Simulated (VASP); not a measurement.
# B8P8H (a cell with a defect) in VASP: single point with PBEsol

Aim: the single point of B8P8H (a cell with a defect) with PBEsol.

All numbers are computed with VASP 6.6.1; they aren't measurements. Logs are shortened: lines on timing, memory, paths and dates and some standing lists are left out, and cuts for length are marked.

### 1 The cell of the first run

The cell holds a defect, 17 atoms: a = 6.393 Å, b = 6.393 Å, c = 6.393 Å, α = 60.00°, β = 60.00°, γ = 60.00°.

### 2 Single point, PBEsol, collinear spin

INCAR reads:

```
PREC     = Accurate       # precision mode
ENCUT    = 420            # plane-wave cutoff, eV
EDIFF    = 1E-6           # SCF threshold, eV
ISMEAR   = -1             # smearing method
SIGMA    = 0.05           # smearing width, eV
LREAL    = False          # projectors in reciprocal space
LASPH    = True           # aspherical terms in the spheres
NELM     = 200            # most SCF steps
ALGO     = Normal         # electronic algorithm
ISIF     = 2              # what is computed and relaxed
LWAVE    = False          # write WAVECAR
LCHARG   = True           # write CHGCAR
ISPIN    = 2              # spin polarisation
MAGMOM   = 0.471 0.471 0.471 0.471 0.471 0.471 0.471 0.471 0.471 0.471 0.471 0.471 0.471 0.471 0.471 0.471 0.471 # initial moments
LORBIT   = 11             # projections on sites
GGA      = PS             # functional
LELF     = True           # ELF
LVHAR    = True         
NELECT   = 64.0         
NBANDS   = 50             # bands
GGA_COMPAT= False
```

KPOINTS reads:

```
Automatic mesh
0
Gamma
  2 2 2
  0.5 0.5 0.5
```

POSCAR reads:

```
B8P8H
1.0
    0.0000000000      4.5201890000      4.5201890000
    4.5201890000      0.0000000000      4.5201890000
    4.5201890000      4.5201890000      0.0000000000
B P H
8 8 1
Direct
    0.0083150000      0.0017410000      0.0061930000
    0.5026380000      0.4941140000      0.5094050000
    0.0006880000      0.9977120000      0.5044140000
    0.4959620000      0.5030100000      0.0013280000
    0.0042800000      0.4923020000      0.9867280000
    0.4879030000      0.0233900000      0.4969990000
    0.5123870000      0.9959700000      0.0005930000
    0.9926680000      0.5114290000      0.4977360000
    0.1229790000      0.1207160000      0.1264740000
    0.6301910000      0.6216540000      0.6198120000
    0.1040080000      0.1372400000      0.6327710000
    0.6339440000      0.6235140000      0.1264820000
    0.1229980000      0.6251310000      0.1267450000
    0.6280880000      0.1293350000      0.6345790000
    0.6233420000      0.1291240000      0.1253230000
    0.1182410000      0.6312170000      0.6267700000
    0.0520590000      0.3106540000      0.3089160000
```

Potentials or basis: VASP PAW PBE potentials, release 64 (B, P, H).

Run with:

```sh
$ cat potpaw_PBE.64/B/POTCAR potpaw_PBE.64/P/POTCAR potpaw_PBE.64/H/POTCAR > POTCAR
$ mpirun -np 1 vasp_std > vasp.out
```

OUTCAR:

```text
PREC = Accurate
   ENCUT = 420
   EDIFF = 1E-6
   ISMEAR = -1
   LREAL = False
   LASPH = True
   NELM = 200
   ISIF = 2
   ISPIN = 2
   LORBIT = 11
   GGA = PS
   NELECT = 64.0

 ion  position               nearest neighbor table
   1  0.008  0.002  0.006-   9 1.85  11 1.96  13 1.97  15 2.01
   2  0.503  0.494  0.509-  14 1.90  10 1.91  12 2.00  16 2.01
   3  0.001  0.998  0.504-  16 1.91  11 1.94  14 1.95   9 1.97
   4  0.496  0.503  0.001-  13 1.95  15 1.95  10 1.99  12 2.00
   5  0.004  0.492  0.987-  16 1.88  12 1.94   9 1.94  13 2.04
   6  0.488  0.023  0.497-  15 1.94  11 2.01  14 2.01  10 2.10
   7  0.512  0.996  0.001-  14 1.91  15 1.93  12 1.94   9 2.03
   8  0.993  0.511  0.498-  10 1.89  13 1.94  16 1.95  11 1.95
   9  0.123  0.121  0.126-  17 1.84   1 1.85   5 1.94   3 1.97   7 2.03
  10  0.630  0.622  0.620-   8 1.89   2 1.91   4 1.99   6 2.10
  11  0.104  0.137  0.633-  17 1.91   3 1.94   8 1.95   1 1.96   6 2.01
  12  0.634  0.624  0.126-   5 1.94   7 1.94   2 2.00   4 2.00
  13  0.123  0.625  0.127-  17 1.91   8 1.94   4 1.95   1 1.97   5 2.04
  14  0.628  0.129  0.635-   2 1.90   7 1.91   3 1.95   6 2.01
  15  0.623  0.129  0.125-   7 1.93   6 1.94   4 1.95   1 2.01
  16  0.118  0.631  0.627-   5 1.88   3 1.91   8 1.95   2 2.01
  17  0.052  0.311  0.309-   9 1.84  13 1.91  11 1.91

  LATTYP: Found a face centered cubic cell.
 ALAT       =     9.0403780000

  Lattice vectors:

 A1 = (   0.0000000000,   4.5201890000,   4.5201890000)
 A2 = (   4.5201890000,   0.0000000000,   4.5201890000)
 A3 = (   4.5201890000,   4.5201890000,   0.0000000000)

Analysis of symmetry for initial positions (statically):
=====================================================================
 Subroutine PRICEL returns:
 Original cell was already a primitive cell.

 Routine SETGRP: Setting up the symmetry group for a
 face centered cubic supercell.

 Subroutine GETGRP returns: Found  1 space group operations
 (whereof  1 operations were pure point group operations)
 out of a pool of 48 trial point group operations.

The static configuration has the point symmetry C_1 .

Analysis of symmetry for dynamics (positions and initial velocities):
=====================================================================
 Subroutine PRICEL returns:
 Original cell was already a primitive cell.

 Routine SETGRP: Setting up the symmetry group for a
 face centered cubic supercell.

 Subroutine GETGRP returns: Found  1 space group operations
 (whereof  1 operations were pure point group operations)
 out of a pool of 48 trial point group operations.

The dynamic configuration has the point symmetry C_1 .

Analysis of structural, dynamic, and magnetic symmetry:
=====================================================================
 Subroutine PRICEL returns:
 Original cell was already a primitive cell.

 Routine SETGRP: Setting up the symmetry group for a
 face centered cubic supercell.

 Subroutine GETGRP returns: Found  1 space group operations
 (whereof  1 operations were pure point group operations)
 out of a pool of 48 trial point group operations.

The overall configuration has the point symmetry C_1 .

 Subroutine INISYM returns: Found  1 space group operations
 (whereof  1 operations are pure point group operations),
 and found     1 'primitive' translations

----------------------------------------------------------------------------------------

                                     Primitive cell

  volume of cell :     184.7140

  direct lattice vectors                    reciprocal lattice vectors
     0.000000000  4.520189000  4.520189000    -0.110614844  0.110614844  0.110614844
     4.520189000  0.000000000  4.520189000     0.110614844 -0.110614844  0.110614844
     4.520189000  4.520189000  0.000000000     0.110614844  0.110614844 -0.110614844

  length of vectors
     6.392512588  6.392512588  6.392512588     0.191590529  0.191590529  0.191590529

  position of ions in fractional coordinates (direct lattice)
     0.008315000  0.001741000  0.006193000
     0.502638000  0.494114000  0.509405000
     0.000688000  0.997712000  0.504414000
     0.495962000  0.503010000  0.001328000
     0.004280000  0.492302000  0.986728000
     0.487903000  0.023390000  0.496999000
[... 9 lines left out ...]
     0.118241000  0.631217000  0.626770000
     0.052059000  0.310654000  0.308916000
[... 65 lines left out ...]
   k-points           NKPTS =     16   k-points in BZ     NKDIM =     16   number of bands    NBANDS=     50
   number of dos      NEDOS =    301   number of ions     NIONS =     17
   total plane-waves  NPLWV = 110592
   dimension x,y,z NGX =    48 NGY =   48 NGZ =   48
   dimension x,y,z NGXF=    96 NGYF=   96 NGZF=   96
   ions per type =               8   8   1
   NGX,Y,Z   is equivalent  to a cutoff of  12.48, 12.48, 12.48 a.u.
   NGXF,Y,Z  is equivalent  to a cutoff of  24.97, 24.97, 24.97 a.u.
 SYSTEM =  unknown system
   PREC   = accura    normal or accurate (medium, high low for compatibility)
   ISTART =      0    job   : 0-new  1-cont  2-samecut
   ICHARG =      2    charge: 1-file 2-atom 10-const
   ISPIN  =      2    spin polarized calculation?
   LNONCOLLINEAR =      F non collinear calculations
   LSORBIT =      F    spin-orbit coupling
   LASPH  =      T    aspherical Exc in radial PAW
   ENCUT  =  420.0 eV  30.87 Ry    5.56 a.u.  10.68 10.68 10.68*2*pi/ulx,y,z
   NELM   =    200;   NELMIN=  2; NELMDL= -5     # of ELM steps
   EDIFF  = 0.1E-05   stopping-criterion for ELM
   LREAL  =      F    real-space projection
[... 7 lines left out ...]
   TEBEG  =    0.0;   TEEND  =   0.0 temperature during run
   PSTRESS=    0.0 pullay stress
   NELECT =      64.0000    total number of electrons
   NUPDOWN=      -1.0000    fix difference up-down
   EMIN   =  10.00;   EMAX   =-10.00  energy-range for DOS
   EFERMI =   0.00;   METHOD = LEGACY
   ISMEAR =    -1;   SIGMA  =   0.05  broadening in eV -4-tet -1-fermi 0-gaus
   EFERMI_NEDOS =   21; number of points for ismear=-14 and -15
   IALGO  =     38    algorithm
   IMIX   =      4    mixing-type and parameters
     AMIX     =   0.40;   BMIX     =  1.00
     AMIX_MAG =   1.60;   BMIX_MAG =  1.00
  volume/ion in A,a.u.               =      10.87        73.32
  Fermi-wavevector in a.u.,A,eV,Ry     =   1.149833  2.172870 17.988490  1.322117
  Thomas-Fermi vector in A             =   2.286501
   LORBIT       =     11    0 simple, 1 ext, 2 COOP (PROOUT), +10 PAW based schemes
   GGA     = PS    functional components
   LHFCALC =     F    Hartree Fock is set to
   AEXX    =    0.0000 exact exchange contribution
   IVDW    =     0    specifies the selected vdW correction
   LEPSILON=     F    determine dielectric tensor
   LRPA    =     F    only Hartree local field effects (RPA)
 spin polarized calculation
  energy-cutoff  :      420.00
  volume of cell :      184.71
 maximum number of plane-waves:      3620
 NGX is ok and might be reduce to    48
   NGX = 21   NGY = 21   NGZ = 21

 number of electron      64.0000000 magnetization       0.0002381

 number of electron      64.0000000 magnetization      -0.0001446

 Free energy of the ion-electron system (eV)
  ---------------------------------------------------
  ext. energy  EPLUGINS =         0.00000000
  ---------------------------------------------------
  free energy    TOTEN  =      -117.21055775 eV

  energy without entropy =     -117.19644262  energy(sigma->0) =     -117.20350019

 E-fermi :   7.3447     XC(G=0): -11.1100

 val. band max:        7.3254413599   @ k =   0.2500   0.0000   0.0000
 cond. band min:       7.6947420581   @ k =   0.5000   0.2500   0.0000
 fundamental gap:      0.3693006982
 Fermi energy:         7.3446782381

 spin component 1

 k-point     1 :       0.2500    0.2500    0.2500
  band No.  band energies     occupation
      1      -7.9841      1.00000
      2      -5.8045      1.00000
      3      -4.9312      1.00000
      4      -4.6226      1.00000
      5      -4.5748      1.00000
      6      -3.6795      1.00000
[... 741 lines left out ...]
     43      12.8064      0.00000
     44      12.9890      0.00000
 Fermi energy:         7.3446782381

 spin component 2

 k-point     1 :       0.2500    0.2500    0.2500
  band No.  band energies     occupation
      1      -7.9841      1.00000
      2      -5.8045      1.00000
      3      -4.9312      1.00000
      4      -4.6226      1.00000
      5      -4.5748      1.00000
      6      -3.6795      1.00000
[... 741 lines left out ...]
     43      12.8064      0.00000
     44      12.9890      0.00000
 [bands above 44 left out]

------------------------ aborting loop because EDIFF is reached ----------------------------------------

  FORCE on cell =-STRESS in cart. coord.  units (eV):
  Direction    XX          YY          ZZ          XY          YZ          ZX
  --------------------------------------------------------------------------------------
  -------------------------------------------------------------------------------------
  Total       -8.0340321     -8.4247421     -8.8368088      1.7026913     -0.8985916      1.0585409
  in kB      -69.6858121    -73.0747640    -76.6489595     14.7688517     -7.7942294      9.1816013
  external PRESSURE =     -73.1365119 kB  Pullay stress =       0.0000000 kB

 VOLUME and BASIS-vectors are now :
 -----------------------------------------------------------------------------
  energy-cutoff  :      420.00
  volume of cell :      184.71
      direct lattice vectors                 reciprocal lattice vectors
     0.000000000  4.520189000  4.520189000    -0.110614844  0.110614844  0.110614844
     4.520189000  0.000000000  4.520189000     0.110614844 -0.110614844  0.110614844
     4.520189000  4.520189000  0.000000000     0.110614844  0.110614844 -0.110614844

 POSITION                                       TOTAL-FORCE (eV/Angst)
 -----------------------------------------------------------------------------------
      0.03586      0.06558      0.04546        -0.371514     -1.824953     -1.876024
      4.53610      4.57463      4.50551        -0.030194     -1.006235      0.588163
      6.78989      2.28316      4.51296         0.602559     -0.585015      0.127334
      2.27970      2.24784      4.51554        -0.313900      0.301356      0.693138
      6.68550      4.47954      2.24464         1.652509      0.746549     -0.048960
      2.35226      4.45194      2.31114        -0.566102      0.925714     -0.718713
[... 9 lines left out ...]
      5.68634      3.36759      3.38769        -1.581964      0.590498      0.741058
      2.80057      1.63168      1.63953         0.025819     -0.088755      0.004915
 -----------------------------------------------------------------------------------
    total drift:                               -0.000038      0.000043      0.000085

  FREE ENERGIE OF THE ION-ELECTRON SYSTEM (eV)
  ---------------------------------------------------
  free  energy   TOTEN  =      -117.2105577531 eV

  energy  without entropy=     -117.1964426241  energy(sigma->0) =     -117.20350019

 total charge

# of ion       s       p       d       tot
------------------------------------------
    1        0.680   1.275   0.000   1.954
    2        0.665   1.271   0.000   1.936
    3        0.671   1.280   0.000   1.950
    4        0.660   1.234   0.000   1.895
    5        0.673   1.269   0.000   1.942
    6        0.653   1.177   0.000   1.830
[... 9 lines left out ...]
   16        0.991   1.563   0.000   2.554
   17        0.407   0.031   0.000   0.438
--------------------------------------------------
tot         13.671  22.504   0.000  36.175

 magnetization (x)

# of ion       s       p       d       tot
------------------------------------------
    1        0.000   0.000   0.000   0.000
    2       -0.000   0.000   0.000   0.000
    3       -0.000   0.000   0.000   0.000
    4        0.000   0.000   0.000   0.000
    5       -0.000   0.000   0.000   0.000
    6       -0.000   0.000   0.000   0.000
[... 9 lines left out ...]
   16       -0.000  -0.000   0.000  -0.000
   17       -0.000  -0.000   0.000  -0.000
--------------------------------------------------
tot         -0.000   0.000   0.000   0.000
```

It took 7.5 min on 1 thread of Intel Xeon 8259CL, shared host; peak memory 0.47 GiB.

What came out:

```yaml
Free_energy: -117.2106 eV
Largest_force: 2.666 eV/Å
Net_moment: 0.00 μB per cell
Valence_electrons_inside_the_program's_atomic_spheres: B 1.95, 1.94, 1.90, 1.83, 1.97 (each value once); P 2.55, 2.54, 2.53, 2.52, 2.56 (each value once); H 0.44
```

Forces on the atoms (eV/Å):
```
B   -0.372 -1.825 -1.876
B   -0.030 -1.006  0.588
B    0.603 -0.585  0.127
B   -0.314  0.301  0.693
B    1.653  0.747 -0.049
B   -0.566  0.926 -0.719
B    0.608 -0.179 -0.619
B   -0.151  0.390 -0.053
P   -0.688  1.278  1.243
P    2.499 -0.929  0.014
P   -0.684  1.948  1.121
P    0.009 -0.605 -1.231
P   -0.496 -0.339  0.867
P   -1.044 -1.151 -1.037
P    0.529  0.528  0.185
P   -1.582  0.590  0.741
H    0.026 -0.089  0.005
```

Levels at points of the mesh, in eV from the Fermi level:
Spin up:
```csv
k point,band 29,band 30,band 31,band 32,band 33,band 34,band 35,band 36
"(0.25, 0.25, 0.25)",-1.42,-1.25,-0.29,-0.04,0.42,1.77,1.86,2.43
```
Spin down:
```csv
k point,band 30,band 31,band 32,band 33,band 34,band 35
"(0.25, 0.25, 0.25)",-1.25,-0.29,-0.04,0.42,1.77,1.86
```

Caveat: the k points lie up to 0.60 Å⁻¹ apart; the cell carries a net charge on a neutralising background, which shifts energy and pressure; the cell is charged against a uniform background, so pressure and absolute levels hang on convention; the PAW data sets were made with another functional, which shifts forces and pressure a little.
